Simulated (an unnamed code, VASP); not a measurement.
## Two plane-wave programs on WS2

```
W S
1.0
     3.18193    0.00000    0.00000
    -1.59096    2.75563    0.00000
     0.00000    0.00000   13.06089
W S
2 4
Cartesian
  0.0000 1.8371 3.2652
  1.5910 0.9185 9.7957
  0.0000 1.8371 8.2361
  1.5910 0.9185 1.7056
  0.0000 1.8371 11.3552
  1.5910 0.9185 4.8248
```

Alike in both runs: functional r2SCAN; k mesh 12 × 12 × 4; occupations gaussian, width 0.02 eV; no spin polarisation.

The unnamed code relaxed the structure, and its values are those at the end. VASP's run is a single point on that final structure, the one shown.

```csv
,VASP,unnamed code
version,VASP 6.6.1,unnamed code
potentials or method,"VASP PAW PBE potentials, release 64 (W_sv, S)","scalar-relativistic, plane waves, PAW"
plane-wave cutoff (eV),520,500
valence electrons in the cell,52,52
```

The unnamed code gave:

| Item | Value |
| --- | --- |
| gap on the k mesh at the Fermi level (eV) | 1.37 |
| least direct gap on the mesh (eV) | 1.87 |
| pressure (GPa) | 0.0 |
| rms of the force components (eV/Å) | 0.002 |

**Question.** Estimate VASP's values.

**Answer.** gap on the k mesh at the Fermi level (eV): 1.38; least direct gap on the mesh (eV): 1.88; pressure (GPa): 0.1; rms of the force components (eV/Å): 0.008.

VASP's potentials were made for PBE, not for r2SCAN. With one functional, cell and mesh, what is left measures potentials, basis and numerics.

Neither program's run includes spin-orbit coupling.

How long it took:

|  | unnamed code | VASP |
| --- | --- | --- |
| wall time | 76 s | not given |
| run on | 2 threads | 1 core |
| processor | Arm Neoverse V1 | AMD EPYC 9R45 (Zen 5) |
| launch command | `dft run input.yaml --threads 2 --pin off --max-ram 5120MiB --backend cpu --events-out ev --progress --plain --runs-dir out` | `mpirun -np 1 vasp_std > vasp.out` |

Each time is that of a single run on a host shared with other jobs, which can slow it. The unnamed code's time covers its whole relaxation, of 5 steps. The unnamed code was a development build. These times show the scale of the cost.
